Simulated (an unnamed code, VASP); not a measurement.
AlAs: VASP beside the unnamed code

Contents of INCAR:

```
SYSTEM = AlAs
ALGO = Normal ; DIPOL = 0.5 0.5 0.366
EDIFF = 1E-6 ; ENCUT = 400
GGA = PE ; GGA_COMPAT = .False.
IDIPOL = 3 ; ISIF = 2
ISMEAR = 0 ; IVDW = 12
LASPH = .True. ; LCHARG = .False.
LDIPOL = .True. ; LREAL = .False.
LWAVE = .False. ; NBANDS = 16
NELM = 120 ; NELMDL = -8
PREC = Accurate ; SIGMA = 0.05
```

File KPOINTS:

```
k-points
0
Gamma
  9 9 1
  0 0 0
```

Contents of POSCAR:

```
AlAs
1.0
    4.0381638309      0.0000000000      0.0000000000
   -2.0190819154      3.4971524622      0.0000000000
    0.0000000000      0.0000000000     18.4172773539
Al As
2 2
Direct
    0.3333333333      0.6666666667      0.2692384212
    0.3333333333      1.6666666667      0.4879807792
    0.6666666667      0.3333333333      0.2443357894
    0.6666666667      1.3333333333      0.4630781474
```

Input for the unnamed code:

```yaml
crystal:
  lattice:
    - [4.0381638309, 0.0, 0.0]
    - [-2.0190819154, 3.4971524622, 0.0]
    - [0.0, 0.0, 18.4172773539]
  atoms:
    - { symbol: Al, position: [0.3333333333, 0.6666666667, 0.2692384212] }
    - { symbol: As, position: [0.6666666667, 0.3333333333, 0.2443357894] }
    - { symbol: Al, position: [0.3333333333, 1.6666666667, 0.4879807792] }
    - { symbol: As, position: [0.6666666667, 1.3333333333, 0.4630781474] }
basis:
  ecutwfc: 420
kpoints:
  mp_grid: { grid: [9, 9, 1] }
hamiltonian:
  xc: pbe
  pseudopotentials: { kind: paw, paw: { folder: soft_1 } }
  dispersion: d3bj
scf:
  occupations: { method: gaussian, width: 0.05 }
output:
  forces: true
  eigenvalues: true
  write_density: true
  write_potential: true
  elf: true
  volumetric_format: npy
efield:
  axis: 3
  dipole_correction: true
  ramp_width: 0.04
```

Alike in both runs: task single point; functional PBE; dispersion D3(BJ); k mesh 9 × 9 × 1; occupations gaussian, width 0.05 eV; no spin polarisation.

|  | VASP | unnamed code |
| --- | --- | --- |
| version | VASP 6.6.1 | unnamed code |
| potentials or method | VASP PAW PBE potentials, release 64 (Al, As), cutoff 400 eV | scalar-relativistic, plane waves, PAW |
| valence electrons in the cell | 16 | 36 |

```csv
,VASP,unnamed code,unnamed code less VASP
gap on the k mesh at the Fermi level (eV),0.67,0.68,+0.012
least direct gap on the mesh (eV),0.67,0.68,+0.012
rms of the force components (eV/Å),0.061,0.058,-0.0026
```

VASP's potentials hold 16 valence electrons a cell and the unnamed code's 36, so a difference there can come from the potentials and not from the codes.

Cost of the runs:

- unnamed code: 9.5 s of wall time on 1 thread of an Arm Neoverse V2, started by `dft run input.yaml --threads 1 --pin off --max-ram 3072MiB --backend cpu --events-out ev --progress --plain --runs-dir out`.

Each time is that of a single run on a host shared with other jobs, which can slow it. A run may also have computed things that aren't shown. The unnamed code was a development build. These times show the scale of the cost.
